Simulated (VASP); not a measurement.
**NbN: single point with LDA**

The system is NbN.

```
Nb N
1.0
     0.00000    2.19450    2.15061
     2.19450    0.00000    2.15061
     2.19450    2.19450    0.00000
Nb N
1 1
Direct
  0.50000 0.50000 0.50000
  0.00000 0.00000 0.00000
```

This cell differs from its parent crystal: zz strain of -2 %.

```
Program                : VASP 6.6.1
Task                   : single point
Functional             : LDA
Potentials or basis    : VASP PAW LDA potentials, release 64 (Nb_sv, N)
Cutoff                 : 600 eV
k mesh                 : 13 × 13 × 13
Occupations            : fermi-dirac, width 0.08 eV
Spin                   : no spin polarisation
Dipole correction      : no
Further INCAR settings : ALGO = Normal; EDIFF = 1e-06; NBANDS = 16
```

* Pressure: -0.6 GPa
* Band gap on the k mesh: zero (bands 9 and 10 overlap by 3.58 eV)

Stress tensor (GPa, compression positive):
```
-5.22  0.00  0.00
 0.00 -5.22  0.00
 0.00  0.00  8.58
```

Levels at points of the mesh, in eV from the Fermi level:
| k point | band 5 | band 6 | band 7 | band 8 | band 9 | band 10 | band 11 | band 12 | band 13 | band 14 |
| --- | --- | --- | --- | --- | --- | --- | --- | --- | --- | --- |
| (0.00, 0.00, 0.00) | -17.56 | -3.44 | -3.44 | -3.33 | -2.17 | -2.17 | -1.94 | -0.32 | -0.10 | 3.60 |

Run time: 2.9 min on 1 thread of Intel Xeon 8259CL (shared host), peak memory 0.2 GiB.

Caveat: the cell differs from its parent crystal (zz strain of -2 %).
